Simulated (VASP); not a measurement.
Here is a VASP 6.6.1 calculation.

The input INCAR:

```
  PREC = Accurate
  ENCUT = 520
  EDIFF = 1E-6
  ISMEAR = 0
  SIGMA = 0.02
  LREAL = F
  LASPH = T
  NELM = 120
  ALGO = Normal
  ISIF = 2
  LWAVE = F
  LCHARG = F
  LDIPOL = T
  IDIPOL = 3
  DIPOL = 0.5 0.5 0.500
  NBANDS = 16
  GGA_COMPAT = F
  NELMDL = -8
```

KPOINTS

```
regular mesh
0
Gamma
  12 12 1
```

POSCAR

```
ZnO
1.0
    3.1600000000      0.0000000000      0.0000000000
   -1.5800000000      2.7366402759      0.0000000000
    0.0000000000      0.0000000000     28.0000000000
Zn O
1 1
Direct
    0.3333333333      0.6666666667      0.5127500000
    0.6666666667      0.3333333333      0.4872500000
```

Potentials or basis: VASP PAW LDA potentials, release 64 (Zn, O).

The run is started by

```console
$ cat potpaw_LDA.64/Zn/POTCAR potpaw_LDA.64/O/POTCAR > POTCAR
$ mpirun -np 1 vasp_std > vasp.out
```

Task: Estimate the largest force.

Result: 2.950 eV/Å.

Task: What does it give for the band gap on the k mesh?

Result: 0.89 eV.

Forces on the atoms (eV/Å):
```
Zn   0.000  0.000 -2.950
O    0.000  0.000  2.950
```

Cost: the LDA single point behind this (2 atoms in its input) took 4.7 min of wall time on one MPI rank of Intel Xeon 8481C. The host was shared, so the time is rough.
